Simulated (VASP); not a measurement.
A run of VASP 6.6.1:

The input INCAR:

```
SYSTEM = TeWSe
PREC = Accurate
ENCUT = 400
EDIFF = 1E-6
ISMEAR = 0
SIGMA = 0.04
LREAL = .False.
LASPH = .True.
NELM = 120
ALGO = Normal
ISIF = 2
LWAVE = .False.
LCHARG = .True.
LDIPOL = .True.
IDIPOL = 3
DIPOL = 0.5 0.5 0.638
GGA = PS
IVDW = 13
LELF = .True.
LVHAR = .True.
LVACPOTAV = .True.
NBANDS = 20
GGA_COMPAT = .False.
NELMDL = -8
```

Contents of KPOINTS:

```
regular mesh
0
Gamma
  12 12 1
  0 0 0
```

POSCAR

```
TeWSe
1.0
    3.3033699307      0.0000000000      0.0000000000
   -1.6516849654      2.8608022781      0.0000000000
    0.0000000000      0.0000000000     25.0400000000
Se W Te
1 1 1
Direct
    0.6666666667      0.3333333333      0.5692661373
    0.3333333333      0.6666666667      0.6349670552
    0.6666666667      0.3333333333      0.7107858946
```

Potentials or basis: VASP PAW PBE potentials, release 64 (Se, W_sv, Te).

Launch:

```sh
$ cat potpaw_PBE.64/Se/POTCAR potpaw_PBE.64/W_sv/POTCAR potpaw_PBE.64/Te/POTCAR > POTCAR
$ mpirun -np 1 vasp_std > vasp.out
```

Hardware: 1 thread of Intel Xeon 8259CL, with other jobs on the host.

Q: Estimate the wall time of this run.

A: It took 3.7 min on 1 thread of Intel Xeon 8259CL, on a shared host, peak memory 0.34 GiB. Counts: scf iterations 26, k points 19.
